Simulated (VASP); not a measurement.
# O (Fd-3m) in VASP: further runs

Runs on O. Level: PBE. Tasks: single point.

Everything below comes from runs of VASP 6.6.1. Logs are shortened: lines on timing, memory, paths and dates and some standing lists are left out, and cuts for length are marked.

## 1. The cell of the first run

Symmetry: Fd-3m, No. 227, cubic system. The conventional cell has a = 4.172 Å, b = 4.172 Å, c = 4.172 Å, α = 90.00°, β = 90.00°, γ = 90.00°. Within 2.4 Å of O (site symmetry -43m) lie 4 O at 1.81 Å.

## 2. Single point, PBE (9.08 Å³/atom)

File INCAR:

```
SYSTEM = O
ALGO = Normal
EDIFF = 1E-6
ENCUT = 600
GGA = PE
GGA_COMPAT = .FALSE.
ISIF = 2
ISMEAR = -1
LASPH = .TRUE.
LCHARG = .FALSE.
LREAL = .FALSE.
LWAVE = .FALSE.
NBANDS = 13
NELM = 120
PREC = Accurate
SIGMA = 0.05
```

File KPOINTS:

```
k-points
0
G
  14 14 14
  0 0 0
```

File POSCAR:

```
O
1.0
    0.0000000000      2.0861799340      2.0861799340
    2.0861799340      0.0000000000      2.0861799340
    2.0861799340      2.0861799340      0.0000000000
O
2
Direct
   -0.1250000000     -0.1250000000     -0.1250000000
    0.1250000000      0.1250000000      0.1250000000
```

Potentials or basis: VASP PAW PBE potentials, release 64 (O).

Run with:

```
cat potpaw_PBE.64/O/POTCAR > POTCAR
mpirun -np 1 vasp_std > vasp.out
```

OUTCAR:

```text
SYSTEM = O
   EDIFF = 1E-6
   ENCUT = 600
   GGA = PE
   ISIF = 2
   ISMEAR = -1
   LASPH = .TRUE.
   LREAL = .FALSE.
   NELM = 120
   PREC = Accurate

 ion  position               nearest neighbor table
   1  0.875  0.875  0.875-   2 1.81   2 1.81   2 1.81   2 1.81
   2  0.125  0.125  0.125-   1 1.81   1 1.81   1 1.81   1 1.81

  LATTYP: Found a face centered cubic cell.
 ALAT       =     4.1723598680

  Lattice vectors:

 A1 = (   0.0000000000,   2.0861799340,   2.0861799340)
 A2 = (   2.0861799340,   0.0000000000,   2.0861799340)
 A3 = (   2.0861799340,   2.0861799340,   0.0000000000)

Analysis of symmetry for initial positions (statically):
=====================================================================
 Subroutine PRICEL returns:
 Original cell was already a primitive cell.

 Routine SETGRP: Setting up the symmetry group for a
 face centered cubic supercell.

 Subroutine GETGRP returns: Found 48 space group operations
 (whereof 12 operations were pure point group operations)
 out of a pool of 48 trial point group operations.

The static configuration has the point symmetry D_3d.
 The point group associated with its full space group is O_h .

Analysis of symmetry for dynamics (positions and initial velocities):
=====================================================================
 Subroutine PRICEL returns:
 Original cell was already a primitive cell.

 Routine SETGRP: Setting up the symmetry group for a
 face centered cubic supercell.

 Subroutine GETGRP returns: Found 48 space group operations
 (whereof 12 operations were pure point group operations)
 out of a pool of 48 trial point group operations.

The dynamic configuration has the point symmetry D_3d.
 The point group associated with its full space group is O_h .

 Subroutine INISYM returns: Found 48 space group operations
 (whereof 12 operations are pure point group operations),
 and found     1 'primitive' translations

----------------------------------------------------------------------------------------

                                     Primitive cell

  volume of cell :      18.1587

  direct lattice vectors                    reciprocal lattice vectors
     0.000000000  2.086179934  2.086179934    -0.239672519  0.239672519  0.239672519
     2.086179934  0.000000000  2.086179934     0.239672519 -0.239672519  0.239672519
     2.086179934  2.086179934  0.000000000     0.239672519  0.239672519 -0.239672519

  length of vectors
     2.950303956  2.950303956  2.950303956     0.415124980  0.415124980  0.415124980

  position of ions in fractional coordinates (direct lattice)
     0.875000000  0.875000000  0.875000000
     0.125000000  0.125000000  0.125000000

  ion indices of the primitive-cell ions
   primitive index   ion index
                 1           1
                 2           2

----------------------------------------------------------------------------------------

 KPOINTS: k-points

Automatic generation of k-mesh.
 Grid dimensions read from file:
 generate k-points for:   14   14   14

 Generating k-lattice:

  Cartesian coordinates                     Fractional coordinates (reciprocal lattice)
    -0.017119466  0.017119466  0.017119466     0.071428571  0.000000000  0.000000000
     0.017119466 -0.017119466  0.017119466     0.000000000  0.071428571  0.000000000
     0.017119466  0.017119466 -0.017119466     0.000000000  0.000000000  0.071428571

  Length of vectors
     0.029651784  0.029651784  0.029651784

  Shift w.r.t. Gamma in fractional coordinates (k-lattice)
     0.000000000  0.000000000  0.000000000

 Subroutine IBZKPT returns following result:
 ===========================================

 Found    104 irreducible k-points:

 Following reciprocal coordinates:
            Coordinates               Weight
  0.000000  0.000000  0.000000      1.000000
  0.071429  0.000000  0.000000      8.000000
  0.142857  0.000000  0.000000      8.000000
  0.214286  0.000000  0.000000      8.000000
  0.285714  0.000000  0.000000      8.000000
  0.357143  0.000000  0.000000      8.000000
[... 16 lines left out ...]
  0.214286  0.142857  0.000000     24.000000
  0.285714  0.142857  0.000000     24.000000
 [... further k-points ...]
   k-points           NKPTS =    104   k-points in BZ     NKDIM =    104   number of bands    NBANDS=     13
   number of dos      NEDOS =    301   number of ions     NIONS =      2
   total plane-waves  NPLWV =  13824
   dimension x,y,z NGX =    24 NGY =   24 NGZ =   24
   dimension x,y,z NGXF=    48 NGYF=   48 NGZF=   48
   ions per type =               2
   NGX,Y,Z   is equivalent  to a cutoff of  13.52, 13.52, 13.52 a.u.
   NGXF,Y,Z  is equivalent  to a cutoff of  27.05, 27.05, 27.05 a.u.
 SYSTEM =  O
   PREC   = accura    normal or accurate (medium, high low for compatibility)
   ISTART =      0    job   : 0-new  1-cont  2-samecut
   ICHARG =      2    charge: 1-file 2-atom 10-const
   ISPIN  =      1    spin polarized calculation?
   LNONCOLLINEAR =      F non collinear calculations
   LSORBIT =      F    spin-orbit coupling
   LASPH  =      T    aspherical Exc in radial PAW
   ENCUT  =  600.0 eV  44.10 Ry    6.64 a.u.   5.89  5.89  5.89*2*pi/ulx,y,z
   NELM   =    120;   NELMIN=  2; NELMDL= -5     # of ELM steps
   EDIFF  = 0.1E-05   stopping-criterion for ELM
   LREAL  =      F    real-space projection
   EDIFFG = 0.1E-04   stopping-criterion for IOM
   NSW    =      0    number of steps for IOM
   IBRION =     -1    ionic relax: 0-MD 1-quasi-New 2-CG
   NFREE  =      0    steps in history (QN), initial steepest desc. (CG)
   ISIF   =      2    stress and relaxation
   ISYM   =      2    0-nonsym 1-usesym 2-fastsym
   POTIM  = 0.5000    time-step for ionic-motion
   TEBEG  =    0.0;   TEEND  =   0.0 temperature during run
   PSTRESS=    0.0 pullay stress
   NELECT =      12.0000    total number of electrons
   NUPDOWN=      -1.0000    fix difference up-down
   EMIN   =  10.00;   EMAX   =-10.00  energy-range for DOS
   EFERMI =   0.00;   METHOD = LEGACY
   ISMEAR =    -1;   SIGMA  =   0.05  broadening in eV -4-tet -1-fermi 0-gaus
   EFERMI_NEDOS =   21; number of points for ismear=-14 and -15
   IALGO  =     38    algorithm
   IMIX   =      4    mixing-type and parameters
     AMIX     =   0.40;   BMIX     =  1.00
     AMIX_MAG =   1.60;   BMIX_MAG =  1.00
  volume/ion in A,a.u.               =       9.08        61.27
  Fermi-wavevector in a.u.,A,eV,Ry     =   1.425958  2.694670 27.665501  2.033357
  Thomas-Fermi vector in A             =   2.546287
   LORBIT       =      0    0 simple, 1 ext, 2 COOP (PROOUT), +10 PAW based schemes
   GGA     = PE    functional components
   LHFCALC =     F    Hartree Fock is set to
   AEXX    =    0.0000 exact exchange contribution
   IVDW    =     0    specifies the selected vdW correction
   LEPSILON=     F    determine dielectric tensor
   LRPA    =     F    only Hartree local field effects (RPA)
 non-spin polarized calculation
  energy-cutoff  :      600.00
  volume of cell :       18.16
 maximum number of plane-waves:       620
   NGX = 11   NGY = 11   NGZ = 11

 number of electron      12.0000003 magnetization

 Free energy of the ion-electron system (eV)
  ---------------------------------------------------
  ext. energy  EPLUGINS =         0.00000000
  ---------------------------------------------------
  free energy    TOTEN  =        -5.95437518 eV

  energy without entropy =       -5.94243740  energy(sigma->0) =       -5.94840629

 E-fermi :   2.3581     XC(G=0): -10.7908

 val. band max:        2.3573993141   @ k =  -0.2857   0.2143   0.0000
 cond. band min:       2.3639642445   @ k =   0.2143   0.0714   0.0000
 fundamental gap:      0.0065649304
 Fermi energy:         2.3580736155

 k-point     1 :       0.0000    0.0000    0.0000
  band No.  band energies     occupation
      1     -20.8164      2.00000
      2     -10.6401      2.00000
      3      -2.2032      2.00000
      4      -2.2032      2.00000
      5      -2.2032      2.00000
      6       1.4663      2.00000
      7       1.4663      2.00000
      8       1.4663      2.00000
      9      12.6497      0.00000
     10      27.0270      0.00000
     11      27.0270      0.00000
     12      27.0270      0.00000
     13      27.3612      0.00000

 k-point     2 :       0.0714    0.0000    0.0000
  band No.  band energies     occupation
      1     -20.7437      2.00000
      2     -10.8091      2.00000
      3      -2.2806      2.00000
      4      -2.2806      2.00000
      5      -2.2459      2.00000
      6       1.5490      2.00000
      7       1.5571      2.00000
      8       1.5571      2.00000
      9      12.8347      0.00000
     10      25.7922      0.00000
     11      25.7922      0.00000
     12      26.2180      0.00000
     13      28.8779      0.00000

 k-point     3 :       0.1429    0.0000    0.0000
  band No.  band energies     occupation
      1     -20.5295      2.00000
      2     -11.2816      2.00000
      3      -2.4788      2.00000
      4      -2.4788      2.00000
      5      -2.3918      2.00000
      6       1.7914      1.99998
      7       1.7914      1.99998
      8       1.8183      1.99996
      9      13.3300      0.00000
     10      24.7211      0.00000
     11      24.7211      0.00000
     12      24.7502      0.00000
     13      30.7279      0.00000
[... 305 lines left out ...]
 k-point    23 :       0.2143    0.1429    0.0000
  band No.  band energies     occupation
      1     -20.1734      2.00000
      2     -11.9694      2.00000
      3      -3.2078      2.00000
      4      -3.1475      2.00000
      5      -1.4835      2.00000
      6       1.0211      2.00000
      7       2.5455      0.04598
      8       2.5819      0.02248
      9      14.0433      0.00000
     10      20.6067      0.00000
     11      26.5500      0.00000
     12      26.8172      0.00000
     13      29.5819      0.00000

 k-point    24 :       0.2857    0.1429    0.0000
  band No.  band energies     occupation
      1     -19.7962      2.00000
      2     -12.6387      2.00000
      3      -3.6406      2.00000
      4      -3.3855      2.00000
      5      -1.4524      2.00000
      6       1.2417      2.00000
      7       2.8357      0.00014
      8       2.9920      0.00001
      9      14.6230      0.00000
     10      19.7964      0.00000
     11      25.6691      0.00000
     12      25.7609      0.00000
     13      31.0963      0.00000

 [... further k-points ...]

------------------------ aborting loop because EDIFF is reached ----------------------------------------

  FORCE on cell =-STRESS in cart. coord.  units (eV):
  Direction    XX          YY          ZZ          XY          YZ          ZX
  --------------------------------------------------------------------------------------
  -------------------------------------------------------------------------------------
  Total        3.0800349      3.0800349      3.0800349      0.0000000     -0.0000000     -0.0000000
  in kB      271.7571211    271.7571211    271.7571211      0.0000000     -0.0000000     -0.0000000
  external PRESSURE =     271.7571211 kB  Pullay stress =       0.0000000 kB

 VOLUME and BASIS-vectors are now :
 -----------------------------------------------------------------------------
  energy-cutoff  :      600.00
  volume of cell :       18.16
      direct lattice vectors                 reciprocal lattice vectors
     0.000000000  2.086179934  2.086179934    -0.239672519  0.239672519  0.239672519
     2.086179934  0.000000000  2.086179934     0.239672519 -0.239672519  0.239672519
     2.086179934  2.086179934  0.000000000     0.239672519  0.239672519 -0.239672519

 POSITION                                       TOTAL-FORCE (eV/Angst)
 -----------------------------------------------------------------------------------
      3.65081      3.65081      3.65081        -0.000000      0.000000      0.000000
      0.52154      0.52154      0.52154         0.000000     -0.000000     -0.000000
 -----------------------------------------------------------------------------------
    total drift:                                0.000000      0.000000      0.000000

  FREE ENERGIE OF THE ION-ELECTRON SYSTEM (eV)
  ---------------------------------------------------
  free  energy   TOTEN  =        -5.9543751829 eV

  energy  without entropy=       -5.9424373999  energy(sigma->0) =       -5.94840629
```

It took 37 s on 1 thread of Intel Xeon 8481C, shared host; peak memory 0.14 GiB.

Results:

* Free energy: -5.9544 eV
* Pressure: 27.2 GPa
* Band gap on the k mesh: zero (bands 6 and 7 overlap by 1.34 eV)

Caveat: the cell stands under pressure.

## 3. Single point, PBE (8.01 Å³/atom)

This run uses another cell than the first one, of 8.01 Å³/atom.

File INCAR:

```
SYSTEM = O
  PREC = Accurate
  ENCUT = 600
  EDIFF = 1E-6
  ISMEAR = -1
  SIGMA = 0.05
  LREAL = .FALSE.
  LASPH = .TRUE.
  NELM = 120
  ALGO = Normal
  ISIF = 2
  LWAVE = .FALSE.
  LCHARG = .TRUE.
  GGA = PE
  LELF = .TRUE.
  LVHAR = .TRUE.
  NBANDS = 13
  GGA_COMPAT = .FALSE.
```

File KPOINTS:

```
Automatic mesh
0
G
  14 14 14
  0 0 0
```

File POSCAR:

```
O
1.0
    0.0000000000      2.0009329826      2.0009329826
    2.0009329826      0.0000000000      2.0009329826
    2.0009329826      2.0009329826      0.0000000000
O
2
Direct
   -0.1250000000     -0.1250000000     -0.1250000000
    0.1250000000      0.1250000000      0.1250000000
```

Potentials or basis: VASP PAW PBE potentials, release 64 (O).

Run with:

```
cat potpaw_PBE.64/O/POTCAR > POTCAR
mpirun -np 1 vasp_std > vasp.out
```

Run time: 14 s. Hardware: 1 thread of Intel Xeon 8481C, shared host; peak memory 0.14 GiB.

Results (log left out):

```yaml
Free_energy: -5.3689 eV
Pressure: 62.8 GPa
Band_gap_on_the_k_mesh: zero (bands 6 and 7 overlap by 1.58 eV)
```

Levels at points of the mesh, in eV from the Fermi level:
| k point | band 2 | band 3 | band 4 | band 5 | band 6 | band 7 | band 8 | band 9 | band 10 | band 11 |
| --- | --- | --- | --- | --- | --- | --- | --- | --- | --- | --- |
| (0.00, 0.00, 0.00) | -12.40 | -5.29 | -5.29 | -5.29 | -1.16 | -1.16 | -1.16 | 10.64 | 25.43 | 25.43 |
| (0.50, 0.00, 0.00) | -17.43 | -6.61 | -6.61 | -6.32 | 0.42 | 0.42 | 2.00 | 14.23 | 17.20 | 21.40 |
| (0.50, 0.50, 0.00) | -19.87 | -8.16 | -8.16 | -2.78 | -2.78 | 2.48 | 2.48 | 13.87 | 13.87 | 26.18 |

Caveat: the cell stands under pressure.

(Continued in part 2 of 2.)
